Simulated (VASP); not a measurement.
## PtS2: single point with HSE06

The system is PtS2, a slab with vacuum.

```xyz
3
Lattice="3.5734 0.0000 0.0000 -1.7867 3.0640 0.0000 0.0000 0.0000 29.6850" Properties=species:S:1:pos:R:3 pbc="T T T"
Pt    0.0000    0.0000    9.0000
S     0.0000    2.0488   10.2302
S     1.7867    1.0152    7.7698
```

This cell differs from its parent crystal: uniaxial x strain +1.0%.

```yaml
Program: VASP 6.6.1
Task: single point
Functional: HSE06
Potentials_or_basis: VASP PAW PBE potentials, release 64 (Pt, S)
Cutoff: 400 eV
k_mesh: 6 × 6 × 1
Occupations: gaussian, width 0.01 eV
Spin: no spin polarisation
Dipole_correction: yes
Grid_for_exact_exchange_PRECFOCK: Normal
Further_INCAR_settings: ALGO = Normal; EDIFF = 1e-06; NBANDS = 18
Share_of_exact_exchange: 0.25
Screening_parameter: 0.2079 1/Å
```

* Largest force: 0.331 eV/Å
* Band gap on the k mesh: 2.89 eV (least direct gap 2.97 eV)

Forces on the atoms (eV/Å):
```
Pt   0.000  0.000  0.000
S    0.000  0.001 -0.331
S    0.000 -0.001  0.331
```

Levels at points of the mesh, in eV from the valence-band top:
```csv
k point,band 9,band 10,band 11,band 12,band 13,band 14
"(0.00, 0.00, 0.00)",-0.58,-0.16,-0.09,4.15,4.16,6.36
"(0.50, 0.00, 0.00)",-2.07,-2.06,-1.47,3.79,3.97,6.70
"(0.00, 0.50, 0.00)",-2.15,-2.04,-1.42,3.83,3.95,6.64
```

Wall time 34 min on 1 thread of Intel Xeon 8259CL, with other jobs on the host, peak memory 0.47 GiB.

Caveat: the cell differs from its parent crystal (uniaxial x strain +1.0%); the PAW data sets were made with another functional, which shifts forces and pressure a little; spin-orbit coupling is left out, which moves the levels of the heavy elements.
